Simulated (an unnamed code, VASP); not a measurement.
**BP in VASP and in the unnamed code**

```
B P
1.0
     0.00000    2.26005    2.26005
     2.26005    0.00000    2.26005
     2.26005    2.26005    0.00000
B P
1 1
Direct
  0.01106 0.98894 0.01106
  0.75000 0.75000 0.75000
```

Alike in both runs: task single point; functional PBEsol; k mesh 12 × 12 × 12; occupations gaussian, width 0.05 eV; no spin polarisation.

|  | VASP | unnamed code |
| --- | --- | --- |
| version | VASP 6.6.1 | unnamed code |
| potentials or method | VASP PAW PBE potentials, release 64 (B, P), cutoff 520 eV | scalar-relativistic, plane waves, PAW |
| valence electrons in the cell | 8 | 8 |

```csv
,VASP,unnamed code,unnamed code less VASP
gap on the k mesh at the Fermi level (eV),0.70,0.70,+0.003
least direct gap on the mesh (eV),2.73,2.74,+0.007
pressure (GPa),0.3,0.2,-0.10
"traceless stress, the component that is largest in VASP (GPa)",-2.79,-2.79,+0.008
rms of the force components (eV/Å),0.557,0.558,+0.0007
```

VASP's potentials were made for PBE, not for PBEsol. Atom by atom the forces differ by 0.001 eV/Å (rms over components).

Time and hardware:

|  | VASP | unnamed code |
| --- | --- | --- |
| wall time | not given | 2.8 s |
| run on | 1 core | 4 threads |
| processor | Intel Xeon 6975P-C | not recorded |
| launch command | `mpirun -np 1 vasp_std > vasp.out` | `dft run input.yaml --threads 4 --pin off --max-ram 4096MiB --backend cpu --events-out ev --progress --plain --runs-dir out` |

Each time is that of a single run on a host shared with other jobs, which can slow it. A run may also have computed things that aren't shown. The unnamed code was a development build.
